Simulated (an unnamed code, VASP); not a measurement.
## Two plane-wave programs on Si2Ni

File INCAR:

```
SYSTEM = Si2Ni
PREC = Accurate ; ENCUT = 600
EDIFF = 1E-7 ; ISMEAR = 1
SIGMA = 0.1 ; LREAL = .FALSE.
LASPH = .TRUE. ; NELM = 120
ALGO = Normal ; ISIF = 3
LWAVE = .FALSE. ; LCHARG = .FALSE.
GGA = PE ; IBRION = 2
NSW = 80 ; EDIFFG = -0.002
GGA_COMPAT = .FALSE. ; NELMIN = 4
```

The input KPOINTS:

```
Automatic mesh
0
G
  16 16 16
  0 0 0
```

The input POSCAR:

```
Si2Ni
1.0
    0.0000000000      2.7030000000      2.7030000000
    2.7030000000      0.0000000000      2.7030000000
    2.7030000000      2.7030000000      0.0000000000
Si Ni
2 1
Direct
    0.2500000000      0.2500000000      0.2500000000
    0.7500000000      0.7500000000      0.7500000000
    0.0000000000      0.0000000000      0.0000000000
```

Input for the unnamed code:

```yaml
crystal:
  lattice:
    - [0.0, 2.703, 2.703]
    - [2.703, 0.0, 2.703]
    - [2.703, 2.703, 0.0]
  atoms:
    - { symbol: Si, position: [0.25, 0.25, 0.25] }
    - { symbol: Si, position: [0.75, 0.75, 0.75] }
    - { symbol: Ni, position: [0.0, 0.0, 0.0] }
scf:
  occupations: { method: methfessel_paxton, width: 0.1 }
output:
  forces: true
  stress: true
  eigenvalues: true
  write_density: true
  write_potential: true
  elf: true
  volumetric_format: npy
hamiltonian:
  xc: pbe
relax:
  f_tol: 0.002
  adjacent_minimum: "off"
  cell: { stress_tol: 0.05 }
kpoints:
  mp_grid: { grid: [16, 16, 16] }
```

Alike in both runs: task relaxation of cell and atoms; functional PBE; k mesh 16 × 16 × 16; occupations methfessel-paxton of order 1, width 0.1 eV; no spin polarisation.

```csv
,VASP,unnamed code
version,VASP 6.6.1,unnamed code
potentials or method,"VASP PAW PBE potentials, release 64 (Si, Ni)","scalar-relativistic, plane waves, PAW"
plane-wave cutoff (eV),600,420
valence electrons in the cell,18,26
```

```csv
,VASP,unnamed code,unnamed code less VASP
"gap on the k mesh at the Fermi level, each at its own relaxed structure (eV)",none,none,-
relaxed volume (Å³/atom),13.45,13.45,0.000
relaxed length of the cell vector where the two differ most in proportion (Å),3.850,3.850,0.0000
```

A gap of «none» marks a metal or a gap that the smearing closes. VASP's potentials hold 18 valence electrons a cell and the unnamed code's 26, so a difference there can come from the potentials and not from the codes.

Cost of the runs:

|  | unnamed code | VASP |
| --- | --- | --- |
| wall time | 4.4 s | not given |
| run on | 8 threads | 1 core |
| processor | Intel Xeon Platinum 8488C (Sapphire Rapids) | virtual AMD Turin |
| launch command | `dft run input.yaml --threads 8 --pin off --max-ram 30720MiB --backend cpu --events-out ev --progress --plain --runs-dir out` | `mpirun -np 1 vasp_std > vasp.out` |

Each time is that of a single run on a shared host, so it is rough. The unnamed code's time covers its whole relaxation, of 5 steps. The unnamed code was a development build. These times show the scale of the cost.
